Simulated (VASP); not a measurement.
Pd: single point with PBEsol

Crystal: Pd.

```xyz
2
Lattice="-2.4609 2.4609 1.3212 2.4609 -2.4609 1.3212 2.4609 2.4609 -1.3212" Properties=species:S:1:pos:R:3 pbc="T T T"
Pd    0.0000    0.0000    0.0000
Pd    0.0000    2.4609    0.6606
```

```json
{
  "Program": "VASP 6.6.1",
  "Task": "single point",
  "Functional": "PBEsol",
  "Potentials or basis": "VASP PAW PBE potentials, release 64 (Pd)",
  "Cutoff": "520 eV",
  "k mesh": "24 × 24 × 24",
  "Occupations": "gaussian, width 0.1 eV",
  "Spin": "no spin polarisation",
  "Dipole correction": "no",
  "Further INCAR settings": "ALGO = Fast; EDIFF = 1e-06; NBANDS = 17"
}
```

The pressure is -0.4 GPa and the band gap on the k mesh is zero (bands 10 and 11 overlap by 1.14 eV).

Stress tensor (GPa, compression positive):
```
-0.50  0.00  0.00
 0.00 -0.50  0.00
 0.00  0.00 -0.33
```

Levels at points of the mesh, in eV from the Fermi level:
```
           k point  band 6  band 7  band 8  band 9  band 10  band 11  band 12  band 13  band 14  band 15
(0.00, 0.00, 0.00)   -1.20   -1.20   -1.15   -1.15     0.06     0.88     6.19     6.19    13.53    13.77
(0.50, 0.00, 0.00)   -2.24   -1.00   -0.96   -0.31    -0.15     2.43     5.66     7.80     8.56    12.48
(0.50, 0.50, 0.00)   -3.07   -1.39   -1.39   -0.60    -0.60    -0.22    -0.22    12.31    12.31    14.11
(0.50, 0.50, 0.50)   -1.65   -1.03   -1.03   -0.97    -0.97     0.26     0.26     5.57     5.57    18.40
```

It took 11 min on 1 thread of Intel(R) Xeon(R) Platinum 8259CL CPU @ 2.50GHz (Skylake/Cascade Lake), with other jobs on the host, peak memory 0.55 GiB.

Caveat: the PAW data sets were made with another functional, which shifts forces and pressure a little.
